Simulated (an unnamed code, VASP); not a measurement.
# One calculation of As3O2, two programs

INCAR

```
PREC = Accurate
ENCUT = 600
EDIFF = 1E-6
ISMEAR = 0
SIGMA = 0.1
LREAL = F
LASPH = T
NELM = 100
ALGO = Normal
ISIF = 3
LWAVE = F
LCHARG = F
GGA = PE
IBRION = 2
NSW = 90
EDIFFG = -0.04
```

File KPOINTS:

```
Automatic mesh
0
Gamma
  6 6 1
```

Contents of POSCAR:

```
As3O2
1.0
    3.5328095400      0.0000000000      0.0000000000
   -1.7664047700      3.0595028100      0.0000000000
    0.0000000000      0.0000000000     15.5809176300
As O
6 4
Direct
    0.3333333300      0.6666666700      0.9721999800
    0.6666666700      0.3333333300      0.4721999800
    0.3333333300      0.6666666700      0.5278000200
    0.6666666700      0.3333333300      0.0278000200
    0.3333333300      0.6666666700      0.7500000000
    0.6666666700      0.3333333300      0.2500000000
    0.3333333300      0.6666666700      0.1398500100
    0.6666666700      0.3333333300      0.6398500100
    0.3333333300      0.6666666700      0.3601499900
    0.6666666700      0.3333333300      0.8601499900
```

Input for the unnamed code:

```yaml
crystal:
  lattice:
    - [3.53280954, 0.0, 0.0]
    - [-1.76640477, 3.05950281, 0.0]
    - [0.0, 0.0, 15.58091763]
  atoms:
    - { symbol: As, position: [0.33333333, 0.66666667, 0.97219998] }
    - { symbol: As, position: [0.66666667, 0.33333333, 0.47219998] }
    - { symbol: As, position: [0.33333333, 0.66666667, 0.52780002] }
    - { symbol: As, position: [0.66666667, 0.33333333, 0.02780002] }
    - { symbol: As, position: [0.33333333, 0.66666667, 0.75] }
    - { symbol: As, position: [0.66666667, 0.33333333, 0.25] }
    - { symbol: O, position: [0.33333333, 0.66666667, 0.13985001] }
    - { symbol: O, position: [0.66666667, 0.33333333, 0.63985001] }
    - { symbol: O, position: [0.33333333, 0.66666667, 0.36014999] }
    - { symbol: O, position: [0.66666667, 0.33333333, 0.86014999] }
basis:
  ecutwfc: 420
kpoints:
  mp_grid: { grid: [6, 6, 1] }
hamiltonian:
  xc: pbe
scf:
  occupations: { method: gaussian, width: 0.1 }
  lower_state_search: "off"
output:
  forces: true
  stress: true
  eigenvalues: true
relax:
  adjacent_minimum: "off"
  f_tol: 0.04
  max_steps: 70
  cell: { stress_tol: 0.4 }
```

Change from the starting cell: species swapped into the B3Ru2 type (P6_3/mmc, No. 194).

Alike in both runs: task relaxation of cell and atoms; functional PBE; k mesh 6 × 6 × 1; occupations gaussian, width 0.1 eV; no spin polarisation.

|  | VASP | unnamed code |
| --- | --- | --- |
| version | VASP 6.6.1 | unnamed code |
| potentials or method | VASP PAW PBE potentials, release 64 (As, O) | scalar-relativistic, plane waves, PAW |
| plane-wave cutoff (eV) | 600 | 420 |
| valence electrons in the cell | 54 | 114 |

The unnamed code gave:

- gap on the k mesh at the Fermi level, each at its own relaxed structure (eV): none
- relaxed volume (Å³/atom): 15.88
- relaxed length of the cell vector where the two differ most in proportion (Å): 17.799

What did VASP give for the same quantities?

gap on the k mesh at the Fermi level, each at its own relaxed structure (eV): none; relaxed volume (Å³/atom): 15.94; relaxed length of the cell vector where the two differ most in proportion (Å): 17.955.

A gap of «none» marks a metal or a gap that the smearing closes. VASP's potentials hold 54 valence electrons a cell and the unnamed code's 114, so a difference there can come from the potentials and not from the codes.

The k mesh is coarse, so the values compare programs but aren't converged.

Run times:

- unnamed code: 165 s of wall time on 1 thread of an Arm Neoverse N1, started by `dft run input.yaml --threads 1 --pin off --max-ram 2560MiB --backend cpu --events-out ev --progress --plain --runs-dir out`.

Each time is that of a single run on a shared host, so it is rough. The unnamed code's time covers its whole relaxation, of 16 steps. The unnamed code was a development build.
